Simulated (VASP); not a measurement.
A run of VASP 6.6.1:

File INCAR:

```
SYSTEM = HfO2
PREC = Accurate
ENCUT = 520
EDIFF = 1E-6
ISMEAR = 0
SIGMA = 0.05
LREAL = .FALSE.
LASPH = .TRUE.
NELM = 120
ALGO = Normal
ISIF = 2
LWAVE = .FALSE.
LCHARG = .FALSE.
GGA = PE
NBANDS = 106
GGA_COMPAT = .FALSE.
```

KPOINTS

```
Automatic mesh
0
G
  2 2 2
  0 0 0
```

Contents of POSCAR:

```
HfO2
1.0
    0.0000000000      5.3715600000      5.3715600000
    5.3715600000      0.0000000000      5.3715600000
    5.3715600000      5.3715600000      0.0000000000
Hf O
8 16
Direct
   -0.0057098869     -0.1217089635      0.0286315335
   -0.0589716954     -0.0541600578      0.5121549420
   -0.0301855513      0.3400314806      0.0674389749
    0.0371785850      0.3369134851      0.5776843226
    0.4920422559     -0.1955585528      0.1066445316
    0.5016004662     -0.1915823336      0.5582100917
    0.4546540484      0.3589933837      0.0618778344
    0.3768947941      0.4402015429      0.5614711555
   -0.0222955715      0.0146369025      0.2283386949
    0.2975174810     -0.2830246707      1.0132280008
    0.1403171518      0.4940015563      0.0471991377
    0.1226156833      0.5703937962      0.4934772208
    0.5465824639      0.0742077720      0.0493944962
    0.6268318701      0.0008733031      0.6182194744
    0.9612369591      0.2519901109      0.3671173737
    0.4947255546      0.4742214552      0.7473022735
    0.3435885478      0.1409792500      0.4533860741
    0.2360181214      0.2068470798      0.8028242261
    0.3839592223      0.7634419051      0.4205418910
    0.5113830061      0.4509850956      1.2782771672
    1.1052858946     -0.1131554893      0.7078715494
    0.8631145328      0.2675046914      0.9071670986
    0.7736726389      0.7788180715      0.3481506304
    0.8119855312      0.6759516788      0.9200135529
```

Potentials or basis: VASP PAW PBE potentials, release 64 (Hf_pv, O).

Run with:

```bash
$ cat potpaw_PBE.64/Hf_pv/POTCAR potpaw_PBE.64/O/POTCAR > POTCAR
$ mpirun -np 1 vasp_std > vasp.out
```

Hardware: 1 thread of Oxide Virtual Turin-like Processor (shared host).

Problem. Estimate the wall time of this run.

Solution. Wall time 11 min on 1 thread of Oxide Virtual Turin-like Processor, on a shared host, peak memory 0.5 GiB. Counts: scf iterations 16, k points 8.
